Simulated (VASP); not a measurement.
# MgS (P6_3mc) in VASP: notebook

Runs on MgS. Level: LDA. Tasks: single point, relaxation of the atoms.

Program: VASP 6.6.1. These are calculated values, not measurements. Logs are shortened: lines on timing, memory, paths and dates and some standing lists are left out, and cuts for length are marked.

## (1) The cell of the first run

It takes space group P6_3mc (No. 186, hexagonal). The conventional cell has a = 4.035 Å, b = 4.035 Å, c = 6.432 Å, α = 90.00°, β = 90.00°, γ = 120.00°. Within 3.2 Å of Mg (site symmetry 3m) lie 4 S at 2.45 to 2.47 Å. S (site symmetry 3m) has 4 Mg at 2.45 to 2.47 Å within 3.2 Å.

## (2) Single point, LDA

INCAR reads:

```
  ALGO = Normal
  EDIFF = 1E-6
  ENCUT = 600
  GGA = CA
  GGA_COMPAT = F
  ISIF = 2
  ISMEAR = 0
  LASPH = T
  LCHARG = F
  LREAL = F
  LWAVE = F
  NBANDS = 16
  NELM = 120
  PREC = Accurate
  SIGMA = 0.01
```

KPOINTS reads:

```
k-points
0
Gamma
  2 2 2
```

POSCAR reads:

```
MgS
1.0
    4.0346219153      0.0000000000      0.0000000000
   -2.0173109577      3.4940850733      0.0000000000
    0.0000000000      0.0000000000      6.4322940000
Mg S
2 2
Direct
    0.6666666667      0.3333333333      0.4957550000
    0.3333333333      0.6666666667      0.9957550000
    0.3333333333      0.6666666667      0.3792440000
    0.6666666667      0.3333333333      0.8792440000
```

Potentials or basis: VASP PAW LDA potentials, release 64 (Mg, S).

Run with:

```
$ cat potpaw_LDA.64/Mg/POTCAR potpaw_LDA.64/S/POTCAR > POTCAR
$ mpirun -np 1 vasp_std > vasp.out
```

OUTCAR:

```text
EDIFF = 1E-6
   ENCUT = 600
   GGA = CA
   ISIF = 2
   ISMEAR = 0
   LASPH = T
   LREAL = F
   NELM = 120
   PREC = Accurate

 ion  position               nearest neighbor table
   1  0.667  0.333  0.496-   3 2.45   3 2.45   3 2.45   4 2.47
   2  0.333  0.667  0.996-   4 2.45   4 2.45   4 2.45   3 2.47
   3  0.333  0.667  0.379-   1 2.45   1 2.45   1 2.45   2 2.47
   4  0.667  0.333  0.879-   2 2.45   2 2.45   2 2.45   1 2.47

  LATTYP: Found a hexagonal cell.
 ALAT       =     4.0346219153
 C/A-ratio  =     1.5942742926

  Lattice vectors:

 A1 = (   4.0346219153,   0.0000000000,   0.0000000000)
 A2 = (  -2.0173109577,   3.4940850733,   0.0000000000)
 A3 = (   0.0000000000,   0.0000000000,   6.4322940000)

Analysis of symmetry for initial positions (statically):
=====================================================================
 Subroutine PRICEL returns:
 Original cell was already a primitive cell.

 Routine SETGRP: Setting up the symmetry group for a
 hexagonal supercell.

 Subroutine GETGRP returns: Found 12 space group operations
 (whereof  6 operations were pure point group operations)
 out of a pool of 24 trial point group operations.

The static configuration has the point symmetry C_3v.
 The point group associated with its full space group is C_6v.

Analysis of symmetry for dynamics (positions and initial velocities):
=====================================================================
 Subroutine PRICEL returns:
 Original cell was already a primitive cell.

 Routine SETGRP: Setting up the symmetry group for a
 hexagonal supercell.

 Subroutine GETGRP returns: Found 12 space group operations
 (whereof  6 operations were pure point group operations)
 out of a pool of 24 trial point group operations.

The dynamic configuration has the point symmetry C_3v.
 The point group associated with its full space group is C_6v.

 Subroutine INISYM returns: Found 12 space group operations
 (whereof  6 operations are pure point group operations),
 and found     1 'primitive' translations

----------------------------------------------------------------------------------------

                                     Primitive cell

  volume of cell :      90.6781

  direct lattice vectors                    reciprocal lattice vectors
     4.034621915  0.000000000  0.000000000     0.247854699  0.143098977  0.000000000
    -2.017310958  3.494085073  0.000000000     0.000000000  0.286197954  0.000000000
     0.000000000  0.000000000  6.432294000     0.000000000  0.000000000  0.155465531

  length of vectors
     4.034621915  4.034621915  6.432294000     0.286197954  0.286197954  0.155465531

  position of ions in fractional coordinates (direct lattice)
     0.666666667  0.333333333  0.495755000
     0.333333333  0.666666667  0.995755000
     0.333333333  0.666666667  0.379244000
     0.666666667  0.333333333  0.879244000

  ion indices of the primitive-cell ions
   primitive index   ion index
                 1           1
                 2           2
                 3           3
                 4           4

----------------------------------------------------------------------------------------

 KPOINTS: k-points

Automatic generation of k-mesh.
 Grid dimensions read from file:
 generate k-points for:    2    2    2

 Generating k-lattice:

  Cartesian coordinates                     Fractional coordinates (reciprocal lattice)
     0.123927349  0.071549489  0.000000000     0.500000000  0.000000000  0.000000000
     0.000000000  0.143098977  0.000000000     0.000000000  0.500000000  0.000000000
     0.000000000  0.000000000  0.077732765     0.000000000  0.000000000  0.500000000

  Length of vectors
     0.143098977  0.143098977  0.077732765

  Shift w.r.t. Gamma in fractional coordinates (k-lattice)
     0.000000000  0.000000000  0.000000000

 Subroutine IBZKPT returns following result:
 ===========================================

 Found      4 irreducible k-points:

 Following reciprocal coordinates:
            Coordinates               Weight
  0.000000  0.000000  0.000000      1.000000
  0.500000  0.000000  0.000000      3.000000
  0.000000  0.000000  0.500000      1.000000
  0.500000  0.000000  0.500000      3.000000
   k-points           NKPTS =      4   k-points in BZ     NKDIM =      4   number of bands    NBANDS=     16
   number of dos      NEDOS =    301   number of ions     NIONS =      4
   total plane-waves  NPLWV =  55296
   dimension x,y,z NGX =    32 NGY =   32 NGZ =   54
   dimension x,y,z NGXF=    64 NGYF=   64 NGZF=  108
   ions per type =               2   2
   NGX,Y,Z   is equivalent  to a cutoff of  13.19, 13.19, 13.96 a.u.
   NGXF,Y,Z  is equivalent  to a cutoff of  26.37, 26.37, 27.91 a.u.
 SYSTEM =  unknown system
   PREC   = accura    normal or accurate (medium, high low for compatibility)
   ISTART =      0    job   : 0-new  1-cont  2-samecut
   ICHARG =      2    charge: 1-file 2-atom 10-const
   ISPIN  =      1    spin polarized calculation?
   LNONCOLLINEAR =      F non collinear calculations
   LSORBIT =      F    spin-orbit coupling
   LASPH  =      T    aspherical Exc in radial PAW
   ENCUT  =  600.0 eV  44.10 Ry    6.64 a.u.   8.06  8.06 12.85*2*pi/ulx,y,z
   NELM   =    120;   NELMIN=  2; NELMDL= -5     # of ELM steps
   EDIFF  = 0.1E-05   stopping-criterion for ELM
   LREAL  =      F    real-space projection
   EDIFFG = 0.1E-04   stopping-criterion for IOM
   NSW    =      0    number of steps for IOM
   IBRION =     -1    ionic relax: 0-MD 1-quasi-New 2-CG
   NFREE  =      0    steps in history (QN), initial steepest desc. (CG)
   ISIF   =      2    stress and relaxation
   ISYM   =      2    0-nonsym 1-usesym 2-fastsym
   POTIM  = 0.5000    time-step for ionic-motion
   TEBEG  =    0.0;   TEEND  =   0.0 temperature during run
   PSTRESS=    0.0 pullay stress
   NELECT =      16.0000    total number of electrons
   NUPDOWN=      -1.0000    fix difference up-down
   EMIN   =  10.00;   EMAX   =-10.00  energy-range for DOS
   EFERMI =   0.00;   METHOD = LEGACY
   ISMEAR =     0;   SIGMA  =   0.01  broadening in eV -4-tet -1-fermi 0-gaus
   EFERMI_NEDOS =   21; number of points for ismear=-14 and -15
   IALGO  =     38    algorithm
   IMIX   =      4    mixing-type and parameters
     AMIX     =   0.40;   BMIX     =  1.00
     AMIX_MAG =   1.60;   BMIX_MAG =  1.00
  volume/ion in A,a.u.               =      22.67       152.98
  Fermi-wavevector in a.u.,A,eV,Ry     =   0.918221  1.735187 11.471488  0.843131
  Thomas-Fermi vector in A             =   2.043279
   LORBIT       =      0    0 simple, 1 ext, 2 COOP (PROOUT), +10 PAW based schemes
   GGA     = CA    functional components
   LHFCALC =     F    Hartree Fock is set to
   AEXX    =    0.0000 exact exchange contribution
   IVDW    =     0    specifies the selected vdW correction
   LEPSILON=     F    determine dielectric tensor
   LRPA    =     F    only Hartree local field effects (RPA)
 non-spin polarized calculation
 Gauss-broadening in eV      SIGMA  =   0.01
  energy-cutoff  :      600.00
  volume of cell :       90.68
 maximum number of plane-waves:      3054
   NGX = 17   NGY = 17   NGZ = 25

 number of electron      15.9999998 magnetization

 Free energy of the ion-electron system (eV)
  ---------------------------------------------------
  ext. energy  EPLUGINS =         0.00000000
  ---------------------------------------------------
  free energy    TOTEN  =       -18.09311163 eV

  energy without entropy =      -18.09311163  energy(sigma->0) =      -18.09311163

 E-fermi :   1.2435     XC(G=0):  -8.7247

 val. band max:        1.1555321893   @ k =   0.0000   0.0000   0.0000
 cond. band min:       4.2446711555   @ k =   0.0000   0.0000   0.0000
 fundamental gap:      3.0891389662
 Fermi energy:         1.2434729056

 k-point     1 :       0.0000    0.0000    0.0000
  band No.  band energies     occupation
      1     -10.2149      2.00000
      2      -9.4484      2.00000
      3      -2.1970      2.00000
      4       0.5686      2.00000
      5       0.5686      2.00000
      6       1.0047      2.00000
[... 8 lines left out ...]
     15       9.3905      0.00000
     16       9.9770      0.00000

 k-point     2 :       0.5000    0.0000    0.0000
  band No.  band energies     occupation
      1      -9.5146      2.00000
      2      -9.2600      2.00000
      3      -1.9845      2.00000
      4      -1.3911      2.00000
      5      -0.8085      2.00000
      6      -0.1317      2.00000
[... 8 lines left out ...]
     15       9.9673      0.00000
     16      11.8523      0.00000

 k-point     3 :       0.0000    0.0000    0.5000
  band No.  band energies     occupation
      1      -9.8647      2.00000
      2      -9.8647      2.00000
      3      -0.8510      2.00000
      4      -0.8510      2.00000
      5       0.7790      2.00000
      6       0.7790      2.00000
[... 8 lines left out ...]
     15       8.4987      0.00000
     16       8.4987      0.00000

 k-point     4 :       0.5000    0.0000    0.5000
  band No.  band energies     occupation
      1      -9.3841      2.00000
      2      -9.3841      2.00000
      3      -2.0852      2.00000
      4      -2.0852      2.00000
      5       0.2322      2.00000
      6       0.2322      2.00000
[... 8 lines left out ...]
     15      10.2697      0.00000
     16      10.2697      0.00000

------------------------ aborting loop because EDIFF is reached ----------------------------------------

  FORCE on cell =-STRESS in cart. coord.  units (eV):
  Direction    XX          YY          ZZ          XY          YZ          ZX
  --------------------------------------------------------------------------------------
  -------------------------------------------------------------------------------------
  Total        0.2963818      0.2963818     -2.3837974     -0.0000000      0.0000000      0.0000000
  in kB        5.2367273      5.2367273    -42.1189679     -0.0000000      0.0000000      0.0000000
  external PRESSURE =     -10.5485045 kB  Pullay stress =       0.0000000 kB

 VOLUME and BASIS-vectors are now :
 -----------------------------------------------------------------------------
  energy-cutoff  :      600.00
  volume of cell :       90.68
      direct lattice vectors                 reciprocal lattice vectors
     4.034621915  0.000000000  0.000000000     0.247854699  0.143098977  0.000000000
    -2.017310958  3.494085073  0.000000000     0.000000000  0.286197954  0.000000000
     0.000000000  0.000000000  6.432294000     0.000000000  0.000000000  0.155465531

 POSITION                                       TOTAL-FORCE (eV/Angst)
 -----------------------------------------------------------------------------------
      2.01731      1.16470      3.18884         0.000000      0.000000     -0.000379
     -0.00000      2.32939      6.40499         0.000000     -0.000000     -0.000379
     -0.00000      2.32939      2.43941         0.000000     -0.000000      0.000379
      2.01731      1.16470      5.65556        -0.000000      0.000000      0.000379
 -----------------------------------------------------------------------------------
    total drift:                               -0.000000      0.000000     -0.000444

  FREE ENERGIE OF THE ION-ELECTRON SYSTEM (eV)
  ---------------------------------------------------
  free  energy   TOTEN  =       -18.0931116297 eV

  energy  without entropy=      -18.0931116297  energy(sigma->0) =      -18.09311163
```

Wall time 6.9 s (1 thread of Intel Xeon 8481C, shared host); peak memory 0.18 GiB.

What came out:

| Item | Value |
| --- | --- |
| Free energy | -18.0931 eV |
| Pressure | -1.1 GPa |
| Band gap on the k mesh | 3.09 eV |

Levels at points of the mesh, in eV from the valence-band top:
| k point | band 6 | band 7 | band 8 | band 9 | band 10 | band 11 |
| --- | --- | --- | --- | --- | --- | --- |
| (0.00, 0.00, 0.00) | -0.15 | -0.15 | 0.00 | 3.09 | 4.33 | 7.19 |
| (0.50, 0.00, 0.00) | -1.29 | -0.99 | -0.48 | 4.38 | 4.90 | 5.50 |
| (0.00, 0.00, 0.50) | -0.38 | -0.38 | -0.38 | 4.58 | 4.58 | 7.32 |
| (0.50, 0.00, 0.50) | -0.92 | -0.84 | -0.84 | 4.31 | 4.31 | 5.99 |

Caveat: the k points lie up to 0.90 Å⁻¹ apart.

## (3) Relaxation of the atoms, LDA

INCAR reads:

```
PREC = Accurate
ENCUT = 520
EDIFF = 1E-7
ISMEAR = 0
SIGMA = 0.01
LREAL = F
LASPH = T
NELM = 120
ALGO = Normal
ISIF = 2
LWAVE = F
LCHARG = F
GGA = CA
IBRION = 2
NSW = 60
EDIFFG = -0.01
GGA_COMPAT = F
NELMIN = 4
```

KPOINTS reads:

```
Automatic mesh
0
Gamma
  2 2 2
```

POSCAR: that of step 2 with these lines changed.

```diff
@@ -2,4 +2,4 @@
 1.0
-    4.0346219153      0.0000000000      0.0000000000
-   -2.0173109577      3.4940850733      0.0000000000
+    4.0346220000      0.0000000000      0.0000000000
+   -2.0173110000      3.4940850000      0.0000000000
     0.0000000000      0.0000000000      6.4322940000
```

Potentials or basis: VASP PAW LDA potentials, release 64 (Mg, S).

Run with:

```
$ cat potpaw_LDA.64/Mg/POTCAR potpaw_LDA.64/S/POTCAR > POTCAR
$ mpirun -np 1 vasp_std > vasp.out
```

Run time: 4.5 s. Hardware: 1 thread of Intel Xeon (Emerald Rapids), shared host; peak memory 0.16 GiB.

The run converged. Its results:

```
Free energy             : -18.0924 eV
Pressure after relaxing : -1.1 GPa
Band gap on the k mesh  : 3.09 eV
```

Stress tensor (GPa, compression positive):
```
 0.53  0.00  0.00
 0.00  0.53  0.00
 0.00  0.00 -4.21
```

Final structure:
```
Mg S
1.0
     4.03462    0.00000    0.00000
    -2.01731    3.49409    0.00000
     0.00000    0.00000    6.43229
Mg S
2 2
Direct
  0.66667 0.33333 0.49576
  0.33333 0.66667 0.99575
  0.33333 0.66667 0.37924
  0.66667 0.33333 0.87924
```

Levels at points of the mesh, in eV from the valence-band top:
```csv
k point,band 5,band 6,band 7,band 8,band 9,band 10,band 11,band 12
"(0.00, 0.00, 0.00)",-0.59,-0.15,-0.15,0.00,3.09,4.33,7.19,7.19
"(0.50, 0.00, 0.00)",-1.96,-1.29,-0.99,-0.48,4.38,4.90,5.50,7.22
"(0.00, 0.00, 0.50)",-0.38,-0.38,-0.38,-0.38,4.58,4.58,7.32,7.32
"(0.50, 0.00, 0.50)",-0.92,-0.92,-0.84,-0.84,4.31,4.31,5.99,5.99
```

Caveat: the k points lie up to 0.90 Å⁻¹ apart.
